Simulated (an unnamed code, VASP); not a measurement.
# Two plane-wave programs on ZnF2

```
Zn F
1.0
     0.00000    2.43304    2.43304
     2.43304    0.00000    2.43304
     2.43304    2.43304    0.00000
Zn F
1 2
Direct
  0.00000 0.00000 0.00000
  0.25000 0.25000 0.25000
  0.75000 0.75000 0.75000
```

Alike in both runs: task single point; functional PBE; k mesh 8 × 8 × 8; no spin polarisation.

|  | VASP | unnamed code |
| --- | --- | --- |
| version | VASP 6.6.1 | unnamed code |
| potentials or method | VASP PAW PBE potentials, release 64 (Zn, F), cutoff 600 eV | scalar-relativistic, plane waves, PAW |
| occupations | gaussian, width 0.01 eV | fixed |
| valence electrons in the cell | 26 | 26 |

|  | VASP | unnamed code | unnamed code less VASP |
| --- | --- | --- | --- |
| gap on the k mesh at the Fermi level (eV) | 3.86 | 3.92 | +0.057 |
| least direct gap on the mesh (eV) | 4.45 | 4.54 | +0.092 |
| pressure (GPa) | 20.3 | 19.8 | -0.49 |

Cost of the runs:

|  | VASP | unnamed code |
| --- | --- | --- |
| wall time | not given | 1.3 s |
| run on | 1 core | 1 thread |
| processor | Intel Xeon Platinum 8259CL (Skylake/Cascade Lake) | Intel Xeon at 2.3 GHz |
| launch command | `mpirun -np 1 vasp_std > vasp.out` | `dft run input.yaml --threads 1 --pin off --max-ram 2867MiB --backend cpu --events-out ev --progress --plain --runs-dir out` |

Each run was timed once on a host shared with other jobs, which can slow it. A run may also have computed things that aren't shown. The unnamed code was a development build. These times show the scale of the cost.
